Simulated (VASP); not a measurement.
Here is a VASP 6.6.1 calculation.

The input INCAR:

```
PREC = Accurate
ENCUT = 600
EDIFF = 1E-7
ISMEAR = 0
SIGMA = 0.2
LREAL = False
LASPH = True
NELM = 120
ALGO = Normal
ISIF = 3
LWAVE = False
LCHARG = False
GGA = PE
IBRION = 2
NSW = 36
EDIFFG = -0.08
GGA_COMPAT = False
NELMIN = 4
```

Contents of KPOINTS:

```
Automatic mesh
0
Gamma
  6 6 4
```

File POSCAR:

```
SnC2
1.0
    3.6201938300      0.0000000000      0.0000000000
   -1.8100969100      3.1351798200      0.0000000000
    0.0000000000      0.0000000000      5.5929471100
Sn C
1 2
Direct
    0.0000000000      0.0000000000      0.0000000000
    0.0000000000      0.0000000000      0.6748704400
    0.0000000000      0.0000000000      0.3251295600
```

Potentials or basis: VASP PAW PBE potentials, release 64 (Sn_d, C).

Run with:

```console
$ cat potpaw_PBE.64/Sn_d/POTCAR potpaw_PBE.64/C/POTCAR > POTCAR
$ mpirun -np 1 vasp_std > vasp.out
```

Task: Estimate the relaxed volume.

Result: 17.39 Å³/atom.

Task: Predict the band gap on the k mesh.

Result: Zero (bands 11 and 12 overlap by 2.06 eV).

Task: What does it give for the space group after relaxing (to 0.1 Å)?

Result: P6/mmm (No. 191).

Final structure:
```
CELL_PARAMETERS angstrom
3.33573 0.00000 0.00000
-1.66786 2.88883 0.00000
0.00000 0.00000 5.41465
ATOMIC_POSITIONS crystal
Sn 0.00000 0.00000 0.00000
C 0.00000 0.00000 0.61330
C 0.00000 0.00000 0.38670
```

Caveat: the volume moved by over 15 % at a fixed basis, so the end points are rough; spin-orbit coupling is left out, which moves the levels of the heavy elements.

The PBE cell relaxation behind this (3 atoms in its input) took 7.4 min (wall time) on one MPI rank of AMD EPYC (Zen 3). The host was shared with other jobs.
